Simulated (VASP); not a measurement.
CsCl (CsCl type):

```
CELL_PARAMETERS angstrom
4.20000 0.00000 0.00000
0.00000 4.20000 0.00000
0.00000 0.00000 4.20000
ATOMIC_POSITIONS crystal
Cs 0.00000 0.00000 0.00000
Cl 0.50000 0.50000 0.50000
```

Base run:

- Program: VASP 6.6.1
- Functional: PBE
- Potentials or basis: VASP PAW PBE potentials, release 64 (Cs_sv, Cl)
- Cutoff: 500 eV
- k mesh: 6 × 6 × 6
- Occupations: fermi-dirac, width 0.02 eV
- Spin: no spin polarisation

Its results: band gap on the k mesh 5.02 eV; pressure 0.1 GPa.

Question: The run is repeated on the same cell with these changes: functional from PBE to r2SCAN; cutoff from 500 eV to 550 eV. What comes out?

Answer: Band gap on the k mesh 5.79 eV; pressure -0.7 GPa.

Caveats: spin-orbit coupling is left out, which moves the levels of the heavy elements; the PAW data sets were made with another functional, which shifts forces and pressure a little (at least some runs).

A k mesh can miss the band edges.

Wall time of the runs with 2 atoms in the input: PBE single point, 5.8 s; r2SCAN single point, 22 s. They ran on one MPI rank of Intel Xeon 6975P-C (Granite Rapids). The times give a sense of scale, and aren't a controlled comparison. The hosts were shared, so the times are rough.
